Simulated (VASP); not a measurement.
Write the native input for VASP 6.6.1 that does the following.

* Task: single point
* Functional: PBE
* Potentials or basis: VASP PAW PBE potentials, release 64 (Ge_d)
* Cutoff: 520 eV
* k mesh: 12 × 12 × 1
* Occupations: gaussian, width 0.1 eV
* Spin: no spin polarisation
* Dipole correction: yes
* Further INCAR settings: ALGO = Normal; EDIFF = 1e-07; NBANDS = 21

The structure of Ge lies in POSCAR:

```
Ge
1.0
    3.8560000000      0.0000000000      0.0000000000
   -1.9280000000      3.3393939570      0.0000000000
    0.0000000000      0.0000000000     28.0000000000
Ge
2
Direct
    0.3333333333      0.6666666667      0.5103928571
    0.6666666667      0.3333333333      0.4896071429
```

One way to write it, as run:

INCAR

```
SYSTEM = Ge
PREC     = Accurate       ! precision mode
ENCUT    = 520            ! plane-wave cutoff, eV
EDIFF    = 1E-7           ! SCF threshold, eV
ISMEAR   = 0              ! smearing method
SIGMA    = 0.1            ! smearing width, eV
LREAL    = .FALSE.        ! projectors in reciprocal space
LASPH    = .TRUE.         ! aspherical terms in the spheres
NELM     = 100            ! most SCF steps
ALGO     = Normal         ! electronic algorithm
ISIF     = 2              ! what is computed and relaxed
LWAVE    = .FALSE.        ! write WAVECAR
LCHARG   = .FALSE.        ! write CHGCAR
LDIPOL   = .TRUE.       
IDIPOL   = 3            
DIPOL    = 0.5 0.5 0.500
GGA      = PE             ! functional
NBANDS   = 21             ! bands
```

KPOINTS

```
regular mesh
0
G
  12 12 1
  0 0 0
```

Potentials or basis: VASP PAW PBE potentials, release 64 (Ge_d).

Launch:

```sh
$ cat potpaw_PBE.64/Ge_d/POTCAR > POTCAR
$ mpirun -np 1 vasp_std > vasp.out
```

It gave:

```yaml
Largest_force: 0.650 eV/Å
Band_gap_on_the_k_mesh: zero (filled and empty bands touch)
```

Wall time 2 min on 1 thread of Intel(R) Xeon(R) 6975P-C (Granite Rapids), with other jobs on the host, peak memory 0.49 GiB.
